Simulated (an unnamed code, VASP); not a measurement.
## Zr2Si2C: VASP beside the unnamed code

```
Zr Si C
1.0
     3.99399    0.00000    0.00000
    -1.99699    3.45889    0.00000
     0.00000    0.00000    6.78224
Zr Si C
2 2 1
Direct
  0.33333 0.66667 0.62470
  0.66667 0.33333 0.37530
  0.33333 0.66667 0.26800
  0.66667 0.33333 0.73200
  0.00000 0.00000 0.00000
```

Change from the starting cell: species swapped into the BaMg2Sb2 type (P-3m1, No. 164).

Alike in both runs: task single point; functional PBE; k mesh 6 × 6 × 4; occupations gaussian, width 0.1 eV; no spin polarisation.

|  | VASP | unnamed code |
| --- | --- | --- |
| version | VASP 6.6.1 | unnamed code |
| potentials or method | VASP PAW PBE potentials, release 64 (Zr_sv, Si, C) | scalar-relativistic, plane waves, PAW |
| plane-wave cutoff (eV) | 520 | 420 |
| valence electrons in the cell | 36 | 36 |

The unnamed code gave:

- gap on the k mesh at the Fermi level (eV): none
- pressure (GPa): 23.0
- traceless stress, the component that is largest in VASP (GPa): -7.46
- rms of the force components (eV/Å): 2.272

Estimate VASP's values.

gap on the k mesh at the Fermi level (eV): none; pressure (GPa): 23.1; traceless stress, the component that is largest in VASP (GPa): -7.41; rms of the force components (eV/Å): 2.280.

Atom by atom the forces differ by 0.007 eV/Å (rms over components). A gap of «none» marks a metal or a gap that the smearing closes. With one functional, cell and mesh, what is left measures potentials, basis and numerics.

How long it took:

- unnamed code: 1.5 s of wall time on 1 thread of an AMD EPYC 9R45 (Zen 5), started by `dft run input.yaml --threads 1 --pin off --max-ram 2560MiB --backend cpu --events-out ev --progress --plain --runs-dir out`.

Each run was timed once on a host shared with other jobs, which can slow it. A run may also have computed things that aren't shown. The unnamed code was a development build.
